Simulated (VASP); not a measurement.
Set up this calculation in VASP 6.6.1, as the native input.

- Task: single point
- Functional: PBE
- Potentials or basis: VASP PAW PBE potentials, release 64 (Si, Ge_d, O_h)
- Cutoff: 1340 eV
- k mesh: 6 × 6 × 6
- Occupations: gaussian, width 0.02 eV
- Spin: no spin polarisation
- Dipole correction: no
- Further INCAR settings: ALGO = Normal; EDIFF = 1e-06; NBANDS = 30

The structure of SiGeO4 lies in POSCAR:

```
SiGeO4
1.0
    0.0000000000      3.9030087900      3.9030087900
    3.9030087900      0.0000000000      3.9030087900
    3.9030087900      3.9030087900      0.0000000000
Si Ge O
1 1 4
Direct
    0.7500000000      0.7500000000      0.7500000000
    0.5000000000      0.5000000000      0.5000000000
    0.1120233469      0.6293255510      0.6293255510
    0.6293255510      0.1120233469      0.6293255510
    0.6293255510      0.6293255510      0.1120233469
    0.6293255510      0.6293255510      0.6293255510
```

The input as run:

INCAR

```
PREC = Accurate
ENCUT = 1340
EDIFF = 1E-6
ISMEAR = 0
SIGMA = 0.02
LREAL = F
LASPH = T
NELM = 120
ALGO = Normal
ISIF = 2
LWAVE = F
LCHARG = F
GGA = PE
NBANDS = 30
GGA_COMPAT = F
```

KPOINTS

```
Automatic mesh
0
Gamma
  6 6 6
```

Potentials or basis: VASP PAW PBE potentials, release 64 (Si, Ge_d, O_h).

Run with:

```sh
$ cat potpaw_PBE.64/Si/POTCAR potpaw_PBE.64/Ge_d/POTCAR potpaw_PBE.64/O_h/POTCAR > POTCAR
$ mpirun -np 1 vasp_std > vasp.out
```

It gave:

```json
{
  "Pressure": "-3.9 GPa",
  "Largest force": "0.074 eV/Å",
  "Band gap on the k mesh": "3.67 eV"
}
```

Caveat: the cell stands under tension.

Run time: 8.6 min on 1 thread of Intel(R) Xeon(R) Platinum 8259CL CPU @ 2.50GHz (Skylake/Cascade Lake) (shared host), peak memory 0.78 GiB.
